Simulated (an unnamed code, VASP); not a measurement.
**Two plane-wave programs on BeTe**

The input POSCAR:

```
BeTe
1.0
    0.0289933921      2.8286236224      2.8286236224
    2.8286236224      0.0289933921      2.8286236224
    2.8576170145      2.8576170145      0.0000000000
Be Te
1 1
Direct
    0.0011250289      0.0011250289     -0.0011250289
    0.2488749711      0.2488749711      0.2511250289
```

Contents of INCAR.step1:

```
SYSTEM = BeTe
PREC = Accurate
ENCUT = 660
ISMEAR = 0
SIGMA = 0.01
LREAL = .FALSE.
LASPH = .TRUE.
NELM = 120
NBANDS = 11
GGA = PE
ALGO = Normal
EDIFF = 1E-5
LWAVE = .TRUE.
LCHARG = .FALSE.
GGA_COMPAT = .FALSE.
```

The input INCAR.step2:

```
SYSTEM = BeTe
PREC = Accurate
ENCUT = 660
EDIFF = 1E-6
ISMEAR = 0
SIGMA = 0.01
LREAL = .FALSE.
LASPH = .TRUE.
NELM = 120
ALGO = Normal
ISIF = 2
LWAVE = .FALSE.
LCHARG = .FALSE.
METAGGA = R2SCAN
LMIXTAU = .TRUE.
NBANDS = 11
ISTART = 1
GGA_COMPAT = .FALSE.
```

File KPOINTS:

```
Automatic mesh
0
G
  8 8 8
  0 0 0
```

Input for the unnamed code:

```yaml
crystal:
  lattice:
    - [0.0289933921, 2.8286236224, 2.8286236224]
    - [2.8286236224, 0.0289933921, 2.8286236224]
    - [2.8576170145, 2.8576170145, 0.0]
  atoms:
    - { symbol: Be, position: [0.0011250289, 0.0011250289, -0.0011250289] }
    - { symbol: Te, position: [0.2488749711, 0.2488749711, 0.2511250289] }
kpoints:
  mp_grid: { grid: [8, 8, 8] }
  band_path:
    path:
      - [0.0, 0.0, 0.0]
      - [-0.5, -0.5, 0.0]
      - [-0.375, -0.375, 0.25]
      - [-0.375, 0.0, 0.375]
      - [0.0, 0.0, 0.5]
      - [-0.5, -0.25, 0.25]
    npoints: 1
hamiltonian:
  xc: r2scan
scf:
  occupations: { method: fixed }
  n_extra_bands: 4
output:
  forces: true
  stress: true
  eigenvalues: true
```

Change from the starting cell: shear_xy strain +2.0%.

Alike in both runs: task single point; functional r2SCAN; k mesh 8 × 8 × 8; no spin polarisation.

|  | VASP | unnamed code |
| --- | --- | --- |
| version | VASP 6.6.1 | unnamed code |
| potentials or method | VASP PAW PBE potentials, release 64 (Be, Te) | plane waves, PAW |
| plane-wave cutoff (eV) | 660 | 500 |
| occupations | gaussian, width 0.01 eV | fixed |
| valence electrons in the cell | 8 | 18 |

```csv
,VASP,unnamed code,unnamed code less VASP
gap on the k mesh at the Fermi level (eV),2.26,2.26,+0.007
pressure (GPa),0.2,0.0,-0.17
"traceless stress, the component that is largest in VASP (GPa)",-1.08,-1.07,+0.004
```

VASP's potentials were made for PBE, not for r2SCAN. VASP's potentials hold 8 valence electrons a cell and the unnamed code's 18, so a difference there can come from the potentials and not from the codes.

Neither program's run includes spin-orbit coupling.
